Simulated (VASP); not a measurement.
Set up this calculation in VASP 6.6.1, as the native input.

```
Task                               : single point
Functional                         : HSE06
Potentials or basis                : VASP PAW PBE potentials, release 64 (S, W_sv)
Cutoff                             : 520 eV
k mesh                             : 6 × 6 × 1
Occupations                        : gaussian, width 0.02 eV
Spin                               : no spin polarisation
Dipole correction                  : yes
Grid for exact exchange (PRECFOCK) : Fast
Further INCAR settings             : ALGO = Normal; EDIFF = 1e-06; NBANDS = 49
Share of exact exchange            : 0.25
Screening parameter                : 0.2079 1/Å
```

WS2, a sheet with vacuum:

```
CELL_PARAMETERS angstrom
3.15300 0.00000 0.00000
-1.57650 2.73058 0.00000
0.00000 0.00000 33.46200
ATOMIC_POSITIONS crystal
S 0.66667 0.33333 0.26896
S 0.66667 0.33333 0.36286
S 0.33333 0.66667 0.45305
S 0.33333 0.66667 0.54695
S 0.66667 0.33333 0.63714
S 0.66667 0.33333 0.73104
W 0.33333 0.66667 0.31591
W 0.66667 0.33333 0.50000
W 0.33333 0.66667 0.68409
```

The input as run:

POSCAR

```
WS2
1.0
    3.1530000000      0.0000000000      0.0000000000
   -1.5765000000      2.7305780981      0.0000000000
    0.0000000000      0.0000000000     33.4620000000
S W
6 3
Direct
    0.6666666667      0.3333333333      0.2689618074
    0.6666666667      0.3333333333      0.3628593629
    0.3333333333      0.6666666667      0.4530512223
    0.3333333333      0.6666666667      0.5469487777
    0.6666666667      0.3333333333      0.6371406371
    0.6666666667      0.3333333333      0.7310381926
    0.3333333333      0.6666666667      0.3159105851
    0.6666666667      0.3333333333      0.5000000000
    0.3333333333      0.6666666667      0.6840894149
```

INCAR.step1

```
SYSTEM = WS2
  PREC = Accurate
  ENCUT = 520
  EDIFF = 1E-5
  ISMEAR = 0
  SIGMA = 0.02
  LREAL = .False.
  LASPH = .True.
  NELM = 60
  ALGO = Normal
  ISIF = 2
  LWAVE = .True.
  LCHARG = .False.
  LDIPOL = .True.
  IDIPOL = 3
  DIPOL = 0.5 0.5 0.500
  GGA = PE
  NBANDS = 49
  KPAR = 4
```

INCAR.step2

```
SYSTEM = WS2
  PREC = Accurate
  ENCUT = 520
  EDIFF = 1E-6
  ISMEAR = 0
  SIGMA = 0.02
  LREAL = .False.
  LASPH = .True.
  NELM = 60
  ALGO = Normal
  ISIF = 2
  LWAVE = .False.
  LCHARG = .False.
  LDIPOL = .True.
  IDIPOL = 3
  DIPOL = 0.5 0.5 0.500
  GGA = PE
  LHFCALC = .True.
  HFSCREEN = 0.2079
  PRECFOCK = Fast
  ISTART = 1
  NBANDS = 49
  KPAR = 4
```

KPOINTS

```
regular mesh
0
Gamma
  6 6 1
  0 0 0
```

Potentials or basis: VASP PAW PBE potentials, release 64 (S, W_sv).

The run is started by

```bash
$ cat potpaw_PBE.64/S/POTCAR potpaw_PBE.64/W_sv/POTCAR > POTCAR
$ cp INCAR.step1 INCAR
$ mpirun -np 4 vasp_std > vasp.out
$ cp INCAR.step2 INCAR
$ mpirun -np 4 vasp_std > vasp.out
```

Results of the run:

| Item | Value |
| --- | --- |
| Largest force | 0.434 eV/Å |
| Band gap on the k mesh | 1.77 eV (least direct gap 2.36 eV) |

Caveat: the PAW data sets were made with another functional, which shifts forces and pressure a little; spin-orbit coupling is left out, which moves the levels of the heavy elements.

Wall time 25 min on 4 MPI ranks on Intel(R) Xeon(R) Platinum 8488C (Sapphire Rapids), on a shared host, peak memory 0.61 GiB a rank.
